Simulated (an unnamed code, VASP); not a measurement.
## One calculation of InAs2, two programs

```
In As
1.0
     0.00000    3.34494    3.34494
     3.34494    0.00000    3.34494
     3.34494    3.34494    0.00000
In As
1 2
Direct
  0.00000 0.00000 0.00000
  0.25000 0.25000 0.25000
  0.75000 0.75000 0.75000
```

Alike in both runs: task relaxation of cell and atoms; functional PBE; k mesh 12 × 12 × 12; occupations gaussian, width 0.1 eV; no spin polarisation.

```csv
,VASP,unnamed code
version,VASP 6.6.1,unnamed code
potentials or method,"VASP PAW PBE potentials, release 64 (In_d, As)","scalar-relativistic, plane waves, PAW"
plane-wave cutoff (eV),600,420
valence electrons in the cell,23,43
```

|  | VASP | unnamed code | unnamed code less VASP |
| --- | --- | --- | --- |
| gap on the k mesh at the Fermi level, each at its own relaxed structure (eV) | none | none | - |
| relaxed volume (Å³/atom) | 25.05 | 25.03 | -0.022 |
| relaxed length of the cell vector where the two differ most in proportion (Å) | 4.737 | 4.736 | -0.0014 |

A gap of «none» marks a metal or a gap that the smearing closes. VASP's potentials hold 23 valence electrons a cell and the unnamed code's 43, so a difference there can come from the potentials and not from the codes.

Cost of the runs:

- unnamed code: 45 s of wall time on 1 thread of an Intel Xeon Platinum 8259CL (Skylake/Cascade Lake), started by `dft run input.yaml --threads 1 --pin off --max-ram 2560MiB --backend cpu --events-out ev --progress --plain --runs-dir out`.

Each time is that of a single run on a shared host, so it is rough. The unnamed code's time covers its whole relaxation, of 4 steps. The unnamed code was a development build. These times show the scale of the cost.
